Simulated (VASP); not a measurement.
# TiO2 (C2/c) in VASP: single point with r2SCANh

Aim: the single point of TiO2 with r2SCANh.

Program: VASP 6.6.1. These are calculated values, not measurements. Logs are shortened: lines on timing, memory, paths and dates and some standing lists are left out, and cuts for length are marked.

### Step 1. The cell of the first run

It takes space group C2/c (No. 15, monoclinic). The conventional cell has a = 5.372 Å, b = 5.372 Å, c = 5.545 Å, α = 90.00°, β = 118.97°, γ = 90.00°. Ti (site symmetry 2) has 6 O at 1.92 to 2.00 Å within 2.5 Å. Within 2.5 Å of O (site symmetry 1) lie 3 Ti at 1.92 to 2.00 Å and 2 O at 2.47 Å.

### Step 2. Single point, r2SCANh

POSCAR

```
TiO2
1.0
    0.0000000000     -3.7985033750      0.0000000000
    3.7985033750      0.0000000000      0.0000000000
   -1.8992516900      1.8992516900      4.8515712600
Ti O
2 4
Direct
    0.7575692916      0.2424307084      0.5000000000
    0.9924307084      0.0075692916      0.0000000000
    0.9490688622      0.4564928695      0.9125258466
    0.2064928695      0.1990688622      0.4125258466
    0.5435071305      0.0509311378      0.0874741534
    0.8009311378      0.7935071305      0.5874741534
```

INCAR.step1

```
ALGO = Normal
EDIFF = 1E-5
ENCUT = 580
GGA = PE
GGA_COMPAT = False
ISIF = 2
ISMEAR = -1
LASPH = True
LCHARG = False
LREAL = False
LWAVE = True
NBANDS = 33
NELM = 120
PREC = Accurate
SIGMA = 0.01
```

INCAR.step2

```
AEXX = 0.1
ALGO = Normal
EDIFF = 1E-6
ENCUT = 580
GGA_COMPAT = False
ISIF = 2
ISMEAR = -1
ISTART = 1
LASPH = True
LCHARG = False
LHFCALC = True
LMIXTAU = True
LREAL = False
LWAVE = False
METAGGA = R2SCAN
NBANDS = 33
NELM = 120
PREC = Accurate
PRECFOCK = Normal
SIGMA = 0.01
```

KPOINTS

```
Automatic mesh
0
Gamma
  2 2 1
  0.25 0.25 0.25
```

Potentials or basis: VASP PAW PBE potentials, release 64 (Ti_sv, O).

Started as:

```sh
> cat potpaw_PBE.64/Ti_sv/POTCAR potpaw_PBE.64/O/POTCAR > POTCAR
> cp INCAR.step1 INCAR
> mpirun -np 1 vasp_std > vasp.out
> cp INCAR.step2 INCAR
> mpirun -np 1 vasp_std > vasp.out
```

OUTCAR:

```text
AEXX = 0.1
   EDIFF = 1E-6
   ENCUT = 580
   ISIF = 2
   ISMEAR = -1
   ISTART = 1
   LASPH = True
   LHFCALC = True
   LREAL = False
   METAGGA = R2SCAN
   NELM = 120
   PREC = Accurate
   PRECFOCK = Normal

 ion  position               nearest neighbor table
   1  0.758  0.242  0.500-   4 1.92   6 1.92   6 1.97   4 1.97   3 2.00   5 2.00
   2  0.992  0.008  0.000-   3 1.92   5 1.92   5 1.97   3 1.97   6 2.00   4 2.00
   3  0.949  0.456  0.913-   2 1.92   2 1.97   1 2.00
   4  0.206  0.199  0.413-   1 1.92   1 1.97   2 2.00
   5  0.544  0.051  0.087-   2 1.92   2 1.97   1 2.00
   6  0.801  0.794  0.587-   1 1.92   1 1.97   2 2.00

  LATTYP: Found a body centered tetragonal cell.
 ALAT       =     3.7985033750
 C/A-ratio  =     2.5544646304

  Lattice vectors:

 A1 = (  -1.8992516850,  -1.8992516900,  -4.8515712600)
 A2 = (   1.8992516900,   1.8992516850,  -4.8515712600)
 A3 = (   1.8992516850,  -1.8992516850,   4.8515712600)

Analysis of symmetry for initial positions (statically):
=====================================================================
 Subroutine PRICEL returns:
 Original cell was already a primitive cell.

 Routine SETGRP: Setting up the symmetry group for a
 body centered tetragonal supercell.

 Subroutine GETGRP returns: Found  4 space group operations
 (whereof  2 operations were pure point group operations)
 out of a pool of 16 trial point group operations.

The static configuration has the point symmetry C_2 .
 The point group associated with its full space group is C_2h.

Analysis of symmetry for dynamics (positions and initial velocities):
=====================================================================
 Subroutine PRICEL returns:
 Original cell was already a primitive cell.

 Routine SETGRP: Setting up the symmetry group for a
 body centered tetragonal supercell.

 Subroutine GETGRP returns: Found  4 space group operations
 (whereof  2 operations were pure point group operations)
 out of a pool of 16 trial point group operations.

The dynamic configuration has the point symmetry C_2 .
 The point group associated with its full space group is C_2h.

 Subroutine INISYM returns: Found  4 space group operations
 (whereof  2 operations are pure point group operations),
 and found     1 'primitive' translations

----------------------------------------------------------------------------------------

                                     Primitive cell

  volume of cell :      70.0015

  direct lattice vectors                    reciprocal lattice vectors
     0.000000000 -3.798503375  0.000000000     0.000000000 -0.263261580  0.103059395
     3.798503375  0.000000000  0.000000000     0.263261580  0.000000000  0.103059395
    -1.899251690  1.899251690  4.851571260     0.000000000  0.000000000  0.206118790

  length of vectors
     3.798503375  3.798503375  5.545453783     0.282715225  0.282715225  0.206118790

  position of ions in fractional coordinates (direct lattice)
     0.757569292  0.242430708  0.500000000
     0.992430708  0.007569292  0.000000000
     0.949068862  0.456492870  0.912525847
     0.206492870  0.199068862  0.412525847
     0.543507130  0.050931138  0.087474153
     0.800931138  0.793507130  0.587474153

  ion indices of the primitive-cell ions
   primitive index   ion index
                 1           1
                 2           2
                 3           3
                 4           4
                 5           5
                 6           6

----------------------------------------------------------------------------------------

 KPOINTS: Automatic mesh

Automatic generation of k-mesh.
 Grid dimensions read from file:
 generate k-points for:    2    2    1

 Generating k-lattice:

  Cartesian coordinates                     Fractional coordinates (reciprocal lattice)
     0.000000000 -0.131630790  0.051529698     0.500000000  0.000000000  0.000000000
     0.131630790  0.000000000  0.051529698     0.000000000  0.500000000  0.000000000
     0.000000000  0.000000000  0.206118790     0.000000000  0.000000000  1.000000000

  Length of vectors
     0.141357613  0.141357613  0.206118790

  Shift w.r.t. Gamma in fractional coordinates (k-lattice)
     0.250000000  0.250000000  0.250000000

 -----------------------------------------------------------------------------
|                                                                             |
|           W    W    AA    RRRRR   N    N  II  N    N   GGGG   !!!           |
|           W    W   A  A   R    R  NN   N  II  NN   N  G    G  !!!           |
|           W    W  A    A  R    R  N N  N  II  N N  N  G       !!!           |
|           W WW W  AAAAAA  RRRRR   N  N N  II  N  N N  G  GGG   !            |
|           WW  WW  A    A  R   R   N   NN  II  N   NN  G    G                |
|           W    W  A    A  R    R  N    N  II  N    N   GGGG   !!!           |
|                                                                             |
|     Your reciprocal lattice and k-lattice belong to different lattice       |
|     classes:                                                                |
|                                                                             |
|        The reciprocal lattice is body-centered tetragonal,                  |
|        whereas your k-lattice is base-centered monoclinic.                  |
|                                                                             |
|     Results are often still useful ...                                      |
|                                                                             |
 -----------------------------------------------------------------------------

 WARNING: IBZKPT: internal override: KBLOWUP is changed to .FALSE.
      ... skipping the blow-up phase ...

 Subroutine IBZKPT returns following result:
 ===========================================

 Found      3 irreducible k-points:

 Following reciprocal coordinates:
            Coordinates               Weight
  0.125000  0.125000  0.250000      1.000000
 -0.375000  0.125000  0.250000      2.000000
 -0.375000 -0.375000  0.250000      1.000000
   k-points           NKPTS =      3   k-points in BZ     NKDIM =      4   number of bands    NBANDS=     33
   number of dos      NEDOS =    301   number of ions     NIONS =      6
   total plane-waves  NPLWV =  43200
   dimension x,y,z NGX =    30 NGY =   30 NGZ =   48
   dimension x,y,z NGXF=    60 NGYF=   60 NGZF=   96
   ions per type =               2   4
   NGX,Y,Z   is equivalent  to a cutoff of  13.13, 13.13, 14.39 a.u.
   NGXF,Y,Z  is equivalent  to a cutoff of  26.26, 26.26, 28.78 a.u.
 SYSTEM =  unknown system
   PREC   = accura    normal or accurate (medium, high low for compatibility)
   ISTART =      1    job   : 0-new  1-cont  2-samecut
   ICHARG =      0    charge: 1-file 2-atom 10-const
   ISPIN  =      1    spin polarized calculation?
   LNONCOLLINEAR =      F non collinear calculations
   LSORBIT =      F    spin-orbit coupling
   LASPH  =      T    aspherical Exc in radial PAW
   ENCUT  =  580.0 eV  42.63 Ry    6.53 a.u.   7.46  7.46 10.89*2*pi/ulx,y,z
   NELM   =    120;   NELMIN=  2; NELMDL=  0     # of ELM steps
   EDIFF  = 0.1E-05   stopping-criterion for ELM
   LREAL  =      F    real-space projection
   EDIFFG = 0.1E-04   stopping-criterion for IOM
   NSW    =      0    number of steps for IOM
   IBRION =     -1    ionic relax: 0-MD 1-quasi-New 2-CG
   NFREE  =      0    steps in history (QN), initial steepest desc. (CG)
   ISIF   =      2    stress and relaxation
   ISYM   =      3    0-nonsym 1-usesym 2-fastsym
   POTIM  = 0.5000    time-step for ionic-motion
   TEBEG  =    0.0;   TEEND  =   0.0 temperature during run
   PSTRESS=    0.0 pullay stress
   NELECT =      48.0000    total number of electrons
   NUPDOWN=      -1.0000    fix difference up-down
   EMIN   =  10.00;   EMAX   =-10.00  energy-range for DOS
   EFERMI =   0.00;   METHOD = LEGACY
   ISMEAR =    -1;   SIGMA  =   0.01  broadening in eV -4-tet -1-fermi 0-gaus
   EFERMI_NEDOS =   21; number of points for ismear=-14 and -15
   IALGO  =     38    algorithm
   IMIX   =      1    mixing-type and parameters
     AMIX     =   0.40;   BMIX     =  1.00
     AMIX_MAG =   1.60;   BMIX_MAG =  1.00
  volume/ion in A,a.u.               =      11.67        78.73
  Fermi-wavevector in a.u.,A,eV,Ry     =   1.443620  2.728045 28.355051  2.084037
  Thomas-Fermi vector in A             =   2.562007
   LORBIT       =      0    0 simple, 1 ext, 2 COOP (PROOUT), +10 PAW based schemes
   METAGGA = R2SCAN    functional components
   LHFCALC =     T    Hartree Fock is set to
   PRECFOCK=normal    Normal, Fast or Accurate (Low or Medium for compatibility)
   ENCUT4O =  -1.0   cutoff for four orbital integrals eV
   NKREDX  =     1    reduce k-point grid by
   NKREDY  =     1    reduce k-point grid by
   NKREDZ  =     1    reduce k-point grid by
   AEXX    =    0.1000 exact exchange contribution
   HFSCREEN=    0.0000 screening length (either q_TF or 0.3 A-1)
   HFSCREENC=   0.0000 screening length for correlation (either q_TF or 0.3 A-1)
   ENCUTFOCK=  -1.0 apply spherical cutoff to Coloumb kernel
   IVDW    =     0    specifies the selected vdW correction
   LEPSILON=     F    determine dielectric tensor
   LRPA    =     F    only Hartree local field effects (RPA)
 non-spin polarized calculation
  energy-cutoff  :      580.00
  volume of cell :       70.00
 maximum number of plane-waves:      2227
 NGX is ok and might be reduce to    30

 number of electron      48.0000005 magnetization

 Free energy of the ion-electron system (eV)
  ---------------------------------------------------
  ext. energy  EPLUGINS =         0.00000000
  ---------------------------------------------------
  free energy    TOTEN  =       -75.29839475 eV

  energy without entropy =      -75.29839475  energy(sigma->0) =      -75.29839475

 E-fermi :   2.4240     XC(G=0): -10.3200

 val. band max:        2.0823075568   @ k =  -0.3750  -0.3750   0.2500
 cond. band min:       6.2941266783   @ k =   0.1250   0.1250   0.2500
 fundamental gap:      4.2118191214
 Fermi energy:         2.4239952801

 k-point     1 :       0.1250    0.1250    0.2500
  band No.  band energies     occupation
      1     -57.7741      2.00000
      2     -57.7527      2.00000
      3     -32.5736      2.00000
      4     -32.4699      2.00000
      5     -32.4448      2.00000
      6     -32.4038      2.00000
[... 25 lines left out ...]
     32       9.1258      0.00000
     33       9.6092      0.00000

 k-point     2 :      -0.3750    0.1250    0.2500
  band No.  band energies     occupation
      1     -57.7775      2.00000
      2     -57.7461      2.00000
      3     -32.6365      2.00000
      4     -32.5361      2.00000
      5     -32.4432      2.00000
      6     -32.4150      2.00000
[... 25 lines left out ...]
     32       9.9296      0.00000
     33      10.0791      0.00000

 k-point     3 :      -0.3750   -0.3750    0.2500
  band No.  band energies     occupation
      1     -57.7710      2.00000
      2     -57.7495      2.00000
      3     -32.6439      2.00000
      4     -32.5744      2.00000
      5     -32.4789      2.00000
      6     -32.4540      2.00000
[... 25 lines left out ...]
     32      10.1390      0.00000
     33      10.7436      0.00000

------------------------ aborting loop because EDIFF is reached ----------------------------------------

  FORCE on cell =-STRESS in cart. coord.  units (eV):
  Direction    XX          YY          ZZ          XY          YZ          ZX
  --------------------------------------------------------------------------------------
  -------------------------------------------------------------------------------------
  Total       -2.4672600     -2.4672600     -2.9619799     -0.1758838      0.3599348     -0.3600065
  in kB      -56.4700349    -56.4700349    -67.7930596     -4.0255849      8.2380992     -8.2397391
  external PRESSURE =     -60.2443765 kB  Pullay stress =       0.0000000 kB

 VOLUME and BASIS-vectors are now :
 -----------------------------------------------------------------------------
  energy-cutoff  :      580.00
  volume of cell :       70.00
      direct lattice vectors                 reciprocal lattice vectors
     0.000000000 -3.798503375  0.000000000     0.000000000 -0.263261580  0.103059395
     3.798503375  0.000000000  0.000000000     0.263261580  0.000000000  0.103059395
    -1.899251690  1.899251690  4.851571260     0.000000000  0.000000000  0.206118790

 POSITION                                       TOTAL-FORCE (eV/Angst)
 -----------------------------------------------------------------------------------
     -0.02875     -1.92800      2.42579         0.051631      0.051631      0.000000
      0.02875     -3.76975      0.00000        -0.051631     -0.051631      0.000000
      0.00087     -1.87193      4.42718         0.019116     -0.001595     -0.122694
     -0.02733     -0.00087      2.00140         0.001595     -0.019116     -0.122694
      0.02733     -1.89838      0.42439        -0.001595      0.019116      0.122694
      1.89838     -1.92658      2.85017        -0.019116      0.001595      0.122694
 -----------------------------------------------------------------------------------
    total drift:                               -0.000058      0.000042      0.000045

  FREE ENERGIE OF THE ION-ELECTRON SYSTEM (eV)
  ---------------------------------------------------
  free  energy   TOTEN  =       -75.2983947455 eV

  energy  without entropy=      -75.2983947455  energy(sigma->0) =      -75.29839475
```

Wall time 2.6 min (1 thread of AMD EPYC 7R13 (Zen 3), shared host); peak memory 0.2 GiB.

Results:

| Quantity | Value |
| --- | --- |
| Free energy | -75.2984 eV |
| Pressure | -6.0 GPa |
| Largest force | 0.124 eV/Å |
| Band gap on the k mesh | 4.21 eV (least direct gap 4.55 eV) |

Forces on the atoms (eV/Å):
```
Ti   0.052  0.052  0.000
Ti  -0.052 -0.052  0.000
O    0.019 -0.002 -0.123
O    0.002 -0.019 -0.123
O   -0.002  0.019  0.123
O   -0.019  0.002  0.123
```

Caveat: the k points lie up to 0.64 Å⁻¹ apart; the PAW data sets were made with another functional, which shifts forces and pressure a little; a shifted mesh leaves out Γ, where band edges can lie. A k mesh can miss the band edges.
